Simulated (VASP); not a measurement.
A run of VASP 6.6.1 is set up as follows.

File INCAR:

```
PREC = Accurate
ENCUT = 500
EDIFF = 1E-6
ISMEAR = 0
SIGMA = 0.2
LREAL = False
LASPH = True
NELM = 120
ALGO = Normal
ISIF = 2
LWAVE = False
LCHARG = True
GGA = PE
LELF = True
LVHAR = True
NBANDS = 49
GGA_COMPAT = False
```

Contents of KPOINTS:

```
regular mesh
0
Gamma
  3 3 3
```

File POSCAR:

```
InAg4Cl3
1.0
    7.2864082371      0.0000000000      0.0000000000
    0.0000000000      7.2864082371      0.0000000000
    0.0000000000      0.0000000000      3.3272950735
In Ag Cl
1 4 3
Direct
    0.0000000000      0.0000000000      0.5000000000
    0.7318405793      0.7318405793      0.5000000000
    0.2681594207      0.2681594207      0.5000000000
    0.2681594207      0.7318405793      0.5000000000
    0.7318405793      0.2681594207      0.5000000000
    0.0000000000      0.5000000000      0.0000000000
    0.5000000000      0.0000000000      0.0000000000
    0.5000000000      0.5000000000      0.0000000000
```

Potentials or basis: VASP PAW PBE potentials, release 64 (In_d, Ag, Cl).

Run with:

```console
$ cat potpaw_PBE.64/In_d/POTCAR potpaw_PBE.64/Ag/POTCAR potpaw_PBE.64/Cl/POTCAR > POTCAR
$ mpirun -np 1 vasp_std > vasp.out
```

Problem. Estimate the band gap on the k mesh.

Solution. Zero (bands 39 and 40 overlap by 1.40 eV).

Problem. Estimate the pressure.

Solution. 0.1 GPa.

Stress tensor (GPa, compression positive):
```
0.13 0.00 0.00
0.00 0.13 0.00
0.00 0.00 0.04
```

Caveat: the k points lie up to 0.63 Å⁻¹ apart, too coarse for converged energies and pressures of a metal; spin-orbit coupling is left out, which moves the levels of the heavy elements.

The PBE single point behind this (8 atoms in its input) took 66 s on one MPI rank of Intel Xeon 8481C. The host was shared with other jobs.
